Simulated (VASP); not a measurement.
CoNiO2: single point with PBEsol

The system is CoNiO2.

```
Ni Co O
1.0
     2.97359    0.00000    0.00000
     0.00000    2.97359    0.00000
     0.00000    0.00000    4.16522
Ni Co O
1 1 2
Direct
  0.00000 0.00000 0.00000
  0.50000 0.50000 0.50000
  0.00000 0.00000 0.50000
  0.50000 0.50000 0.00000
```

* Program: VASP 6.6.1
* Task: single point
* Functional: PBEsol
* Potentials or basis: VASP PAW PBE potentials, release 64 (Ni, Co, O)
* Cutoff: 520 eV
* k mesh: 9 × 9 × 6
* Occupations: fermi-dirac, width 0.05 eV
* Spin: collinear spin, ferromagnetic start
* Starting moments: [1.0, 2.0, 0.0, 0.0] μB

```yaml
Pressure: -8.3 GPa
Net_moment: 3.60 μB per cell
Site_moments: Ni +0.78; Co +2.37; O +0.22, +0.16 μB
Valence_electrons_inside_the_program's_atomic_spheres: Ni 9.06; Co 7.88; O 4.95, 4.93
```

Stress tensor (GPa, compression positive):
```
-8.88  0.00  0.00
 0.00 -8.88  0.00
 0.00  0.00 -7.19
```

Levels at points of the mesh, in eV from the Fermi level:
Spin up:
```
           k point  band 16  band 17  band 18  band 19  band 20  band 21
(0.00, 0.00, 0.00)    -1.57    -1.34    -1.34     1.28     6.09    10.22
(0.00, 0.00, 0.50)    -1.15    -1.15    -0.98     5.17     5.22    13.05
```
Spin down:
```tsv
k point	band 10	band 11	band 12	band 13	band 14	band 15	band 16	band 17	band 18	band 19
(0.00, 0.00, 0.00)	-1.49	-1.49	-1.33	-0.89	-0.79	-0.09	-0.09	0.10	0.68	1.62
(0.00, 0.00, 0.50)	-1.75	-0.83	-0.60	-0.60	0.04	0.05	0.06	0.06	1.03	5.56
```

Wall time 2.1 min on 1 thread of Intel(R) Xeon(R) Platinum 8488C (Sapphire Rapids), on a shared host, peak memory 0.23 GiB.

Caveat: the cell stands under tension; the PAW data sets were made with another functional, which shifts forces and pressure a little; semilocal functionals often make such compounds metallic where correlation or magnetic order opens a gap, which also shifts bond lengths. With open d or f shells a metallic result of PBEsol can be an artefact of self-interaction; +U or a hybrid may open a gap.
